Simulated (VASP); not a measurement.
# Ba7Ti8O24 (a cell with a defect) in VASP: single point with PBE+D3(BJ)

Aim: the single point of Ba7Ti8O24 (a cell with a defect) with PBE+D3(BJ).

Everything below comes from runs of VASP 6.6.1. Logs are shortened: lines on timing, memory, paths and dates and some standing lists are left out, and cuts for length are marked.

## (1) The cell of the first run

The cell holds a defect, 39 atoms: a = 8.071 Å, b = 8.071 Å, c = 8.071 Å, α = 90.00°, β = 90.00°, γ = 90.00°.

## (2) Single point, PBE+D3(BJ)

Input file INCAR:

```
ALGO     = Normal         # electronic algorithm
EDIFF    = 1E-6           # SCF threshold, eV
ENCUT    = 520            # plane-wave cutoff, eV
GGA      = PE             # functional
GGA_COMPAT= F            
ISIF     = 2              # what is computed and relaxed
ISMEAR   = 0              # smearing method
IVDW     = 12             # dispersion correction
LASPH    = T              # aspherical terms in the spheres
LCHARG   = F              # write CHGCAR
LREAL    = Auto         
LWAVE    = F              # write WAVECAR
NBANDS   = 180            # bands
NELM     = 120            # most SCF steps
PREC     = Accurate       # precision mode
SIGMA    = 0.05           # smearing width, eV
```

Input file KPOINTS:

```
k-points
0
Gamma
  2 2 2
```

Input file POSCAR:

```
Ba7Ti8O24
1.0
    8.0708400000      0.0000000000      0.0000000000
    0.0000000000      8.0708400000      0.0000000000
    0.0000000000      0.0000000000      8.0708400000
Ba Ti O
7 8 24
Direct
    0.0000000000      0.0000000000      0.0000000000
    0.5000000000      0.0000000000      0.5000000000
    0.0000000000      0.5000000000      0.0000000000
    0.0000000000      0.5000000000      0.5000000000
    0.5000000000      0.0000000000      0.0000000000
    0.5000000000      0.5000000000      0.0000000000
    0.5000000000      0.5000000000      0.5000000000
    0.2446376090      0.2446376090      0.2553623910
    0.2446376090      0.2446376090      0.7446376090
    0.2446376090      0.7553623910      0.2553623910
    0.2446376090      0.7553623910      0.7446376090
    0.7553623910      0.2446376090      0.2553623910
    0.7553623910      0.2446376090      0.7446376090
    0.7553623910      0.7553623910      0.2553623910
    0.7553623910      0.7553623910      0.7446376090
    0.2492352717      0.2492352717      0.0000000000
    0.0000000000      0.2530855524      0.2469144476
    0.2530855524      0.0000000000      0.2469144476
    0.2530855524      0.2530855524      0.5000000000
    0.0000000000      0.2530855524      0.7530855524
    0.2530855524      0.0000000000      0.7530855524
    0.2492352717      0.7507647283      0.0000000000
    0.0000000000      0.7469144476      0.2469144476
    0.2492352717      0.5000000000      0.2507647283
    0.2530855524      0.7469144476      0.5000000000
    0.0000000000      0.7469144476      0.7530855524
    0.2492352717      0.5000000000      0.7492352717
    0.7507647283      0.2492352717      0.0000000000
    0.5000000000      0.2492352717      0.2507647283
    0.7469144476      0.0000000000      0.2469144476
    0.7469144476      0.2530855524      0.5000000000
    0.5000000000      0.2492352717      0.7492352717
    0.7469144476      0.0000000000      0.7530855524
    0.7507647283      0.7507647283      0.0000000000
    0.5000000000      0.7507647283      0.2507647283
    0.7507647283      0.5000000000      0.2507647283
    0.7469144476      0.7469144476      0.5000000000
    0.5000000000      0.7507647283      0.7492352717
    0.7507647283      0.5000000000      0.7492352717
```

Potentials or basis: VASP PAW PBE potentials, release 64 (Ba_sv, Ti_sv, O).

On the command line:

```console
cat potpaw_PBE.64/Ba_sv/POTCAR potpaw_PBE.64/Ti_sv/POTCAR potpaw_PBE.64/O/POTCAR > POTCAR
mpirun -np 1 vasp_std > vasp.out
```

OUTCAR:

```text
EDIFF = 1E-6
   ENCUT = 520
   GGA = PE
   ISIF = 2
   ISMEAR = 0
   IVDW = 12
   LASPH = T
   LREAL = Auto
   NELM = 120
   PREC = Accurate
 IVDW          = 12

 ion  position               nearest neighbor table
   1  0.000  0.000  0.000-  16 2.84  22 2.84  28 2.84  34 2.84  21 2.85  17 2.85  23 2.85  26 2.85
                            18 2.85  30 2.85  33 2.85  20 2.85  12 3.47  13 3.47  14 3.47  15 3.47
   2  0.500  0.000  0.500-  29 2.84  32 2.84  35 2.84  38 2.84  18 2.85  30 2.85  31 2.85  19 2.85
                            33 2.85  21 2.85  37 2.85  25 2.85  12 3.47  13 3.47  14 3.47  15 3.47
   3  0.000  0.500  0.000-  17 2.82  20 2.82  23 2.82  26 2.82  16 2.85  24 2.85  22 2.85  27 2.85
                            28 2.85  34 2.85  36 2.85  39 2.85  12 3.52  13 3.52  14 3.52  15 3.52
   4  0.000  0.500  0.500-  24 2.84  27 2.84  36 2.84  39 2.84  17 2.85  25 2.85  26 2.85  19 2.85
                            31 2.85  20 2.85  37 2.85  23 2.85  12 3.47  13 3.47  14 3.47  15 3.47
   5  0.500  0.000  0.000-  18 2.82  21 2.82  30 2.82  33 2.82  28 2.85  29 2.85  16 2.85  32 2.85
                            22 2.85  34 2.85  35 2.85  38 2.85  12 3.52  13 3.52  14 3.52  15 3.52
   6  0.500  0.500  0.000-  16 2.86  22 2.86  24 2.86  27 2.86  28 2.86  29 2.86  32 2.86  34 2.86
                            35 2.86  36 2.86  38 2.86  39 2.86  12 3.57  13 3.57  14 3.57  15 3.57
   7  0.500  0.500  0.500-  19 2.82  25 2.82  31 2.82  37 2.82  29 2.85  24 2.85  32 2.85  35 2.85
                            36 2.85  27 2.85  38 2.85  39 2.85  12 3.52  13 3.52  14 3.52  15 3.52
   8  0.245  0.245  0.255-  17 1.98  18 1.98  19 1.98  16 2.06  24 2.06  29 2.06   1 3.47   2 3.47
                             4 3.47   3 3.52   5 3.52   7 3.52   6 3.57
   9  0.245  0.245  0.745-  19 1.98  20 1.98  21 1.98  16 2.06  27 2.06  32 2.06   1 3.47   2 3.47
[... 23 lines left out ...]
  26  0.000  0.747  0.753-  11 1.98  15 1.98   3 2.82   1 2.85   4 2.85
  27  0.249  0.500  0.749-   9 2.06  11 2.06   4 2.84   3 2.85   7 2.85   6 2.86
  28  0.751  0.249  0.000-  12 2.06  13 2.06   1 2.84   3 2.85   5 2.85   6 2.86
  29  0.500  0.249  0.251-   8 2.06  12 2.06   2 2.84   5 2.85   7 2.85   6 2.86
  30  0.747  0.000  0.247-  12 1.98  14 1.98   5 2.82   2 2.85   1 2.85
  31  0.747  0.253  0.500-  12 1.98  13 1.98   7 2.82   4 2.85   2 2.85
  32  0.500  0.249  0.749-   9 2.06  13 2.06   2 2.84   5 2.85   7 2.85   6 2.86
  33  0.747  0.000  0.753-  13 1.98  15 1.98   5 2.82   2 2.85   1 2.85
  34  0.751  0.751  0.000-  14 2.06  15 2.06   1 2.84   3 2.85   5 2.85   6 2.86
  35  0.500  0.751  0.251-  10 2.06  14 2.06   2 2.84   5 2.85   7 2.85   6 2.86
  36  0.751  0.500  0.251-  12 2.06  14 2.06   4 2.84   3 2.85   7 2.85   6 2.86
  37  0.747  0.747  0.500-  14 1.98  15 1.98   7 2.82   4 2.85   2 2.85
  38  0.500  0.751  0.749-  11 2.06  15 2.06   2 2.84   5 2.85   7 2.85   6 2.86
  39  0.751  0.500  0.749-  13 2.06  15 2.06   4 2.84   3 2.85   7 2.85   6 2.86

  LATTYP: Found a simple cubic cell.
 ALAT       =     8.0708400000

  Lattice vectors:

 A1 = (   8.0708400000,   0.0000000000,   0.0000000000)
 A2 = (   0.0000000000,   8.0708400000,   0.0000000000)
 A3 = (   0.0000000000,   0.0000000000,   8.0708400000)

Analysis of symmetry for initial positions (statically):
=====================================================================
 Subroutine PRICEL returns:
[... 200 lines left out ...]
  Fermi-wavevector in a.u.,A,eV,Ry     =   1.372809  2.594232 25.641587  1.884603
  Thomas-Fermi vector in A             =   2.498382
   LORBIT       =      0    0 simple, 1 ext, 2 COOP (PROOUT), +10 PAW based schemes
   GGA     = PE    functional components
   LHFCALC =     F    Hartree Fock is set to
   AEXX    =    0.0000 exact exchange contribution
   IVDW    =    12    specifies the selected vdW correction
   LEPSILON=     F    determine dielectric tensor
   LRPA    =     F    only Hartree local field effects (RPA)
 non-spin polarized calculation
 Gauss-broadening in eV      SIGMA  =   0.05
  energy-cutoff  :      520.00
  volume of cell :      525.72
 maximum number of plane-waves:     14328
   NGX = 31   NGY = 31   NGZ = 31

 number of electron     309.9999897 magnetization

 Free energy of the ion-electron system (eV)
  ---------------------------------------------------
  ext. energy  EPLUGINS =         0.00000000
  ---------------------------------------------------
  free energy    TOTEN  =      -309.71286786 eV

  energy without entropy =     -309.68400431  energy(sigma->0) =     -309.69843608

 E-fermi :   3.0493     XC(G=0): -10.7990

 val. band max:        2.9743532525   @ k =   0.0000   0.0000   0.0000
 cond. band min:       3.0497631510   @ k =   0.0000   0.0000   0.0000
 fundamental gap:      0.0754098985
 Fermi energy:         3.0493429113

 k-point     1 :       0.0000    0.0000    0.0000
  band No.  band energies     occupation
      1     -53.6632      2.00000
      2     -53.6623      2.00000
      3     -53.6623      2.00000
      4     -53.6623      2.00000
      5     -53.6614      2.00000
      6     -53.6614      2.00000
[... 669 lines left out ...]
    166       6.1156      0.00000
    167       6.1156      0.00000
 [bands above 167 left out]

------------------------ aborting loop because EDIFF is reached ----------------------------------------

 Edisp (eV)   -9.31579

 E8    (eV) :    -4.1721

  FORCE on cell =-STRESS in cart. coord.  units (eV):
  Direction    XX          YY          ZZ          XY          YZ          ZX
  --------------------------------------------------------------------------------------
  -------------------------------------------------------------------------------------
  Total     -15.72754   -15.72754   -15.72754     0.00000    -0.00000     0.00000
  in kB     -47.93085   -47.93085   -47.93085     0.00000    -0.00000     0.00000
  external pressure =      -47.93 kB  Pullay stress =        0.00 kB

 VOLUME and BASIS-vectors are now :
 -----------------------------------------------------------------------------
  energy-cutoff  :      520.00
  volume of cell :      525.72
      direct lattice vectors                 reciprocal lattice vectors
     8.070840000  0.000000000  0.000000000     0.123902840  0.000000000  0.000000000
     0.000000000  8.070840000  0.000000000     0.000000000  0.123902840  0.000000000
     0.000000000  0.000000000  8.070840000     0.000000000  0.000000000  0.123902840

 POSITION                                       TOTAL-FORCE (eV/Angst)
 -----------------------------------------------------------------------------------
      0.00000      0.00000      0.00000        -0.000000     -0.000000     -0.000000
      4.03542      0.00000      4.03542        -0.000000     -0.000000     -0.000000
      0.00000      4.03542      0.00000        -0.000000     -0.000000     -0.000000
      0.00000      4.03542      4.03542        -0.000000     -0.000000     -0.000000
      4.03542      0.00000      0.00000        -0.000000     -0.000000     -0.000000
      4.03542      4.03542      0.00000        -0.000000     -0.000000     -0.000000
[... 31 lines left out ...]
      4.03542      6.05930      6.04696        -0.000000      0.005516     -0.005516
      6.05930      4.03542      6.04696         0.005516     -0.000000     -0.005516
 -----------------------------------------------------------------------------------
    total drift:                                0.000000     -0.000000     -0.000000

  FREE ENERGIE OF THE ION-ELECTRON SYSTEM (eV)
  ---------------------------------------------------
  free  energy   TOTEN  =      -319.0286579611 eV

  energy  without entropy=     -318.9997944159  energy(sigma->0) =     -319.01422619
```

Run time: 11 min. Hardware: 1 thread of Intel Xeon Platinum 8488C (Sapphire Rapids), shared host; peak memory 0.63 GiB.

Results:

```
Free energy                : -319.0287 eV
Pressure                   : -4.8 GPa
Largest force              : 0.038 eV/Å
Band gap on the k mesh     : zero (bands 155 and 156 overlap by 0.49 eV)
Dispersion energy per atom : -0.239 eV
```

Forces on the atoms (eV/Å):
```
Ba   0.000  0.000  0.000
Ba   0.000  0.000  0.000
Ba   0.000  0.000  0.000
Ba   0.000  0.000  0.000
Ba   0.000  0.000  0.000
Ba   0.000  0.000  0.000
Ba   0.000  0.000  0.000
Ti   0.015  0.015 -0.015
Ti   0.015  0.015  0.015
Ti   0.015 -0.015 -0.015
Ti   0.015 -0.015  0.015
Ti  -0.015  0.015 -0.015
Ti  -0.015  0.015  0.015
Ti  -0.015 -0.015 -0.015
Ti  -0.015 -0.015  0.015
O   -0.006 -0.006  0.000
O    0.000 -0.027  0.027
O   -0.027  0.000  0.027
O   -0.027 -0.027  0.000
O    0.000 -0.027 -0.027
O   -0.027  0.000 -0.027
O   -0.006  0.006  0.000
O    0.000  0.027  0.027
O   -0.006  0.000  0.006
O   -0.027  0.027  0.000
O    0.000  0.027 -0.027
O   -0.006  0.000 -0.006
O    0.006 -0.006  0.000
O    0.000 -0.006  0.006
O    0.027  0.000  0.027
O    0.027 -0.027  0.000
O    0.000 -0.006 -0.006
O    0.027  0.000 -0.027
O    0.006  0.006  0.000
O    0.000  0.006  0.006
O    0.006  0.000  0.006
O    0.027  0.027  0.000
O    0.000  0.006 -0.006
O    0.006  0.000 -0.006
```

Caveat: the k points lie up to 0.39 Å⁻¹ apart; spin-orbit coupling is left out, which moves the levels of the heavy elements; semilocal functionals often make such compounds metallic where correlation or magnetic order opens a gap, which also shifts bond lengths.
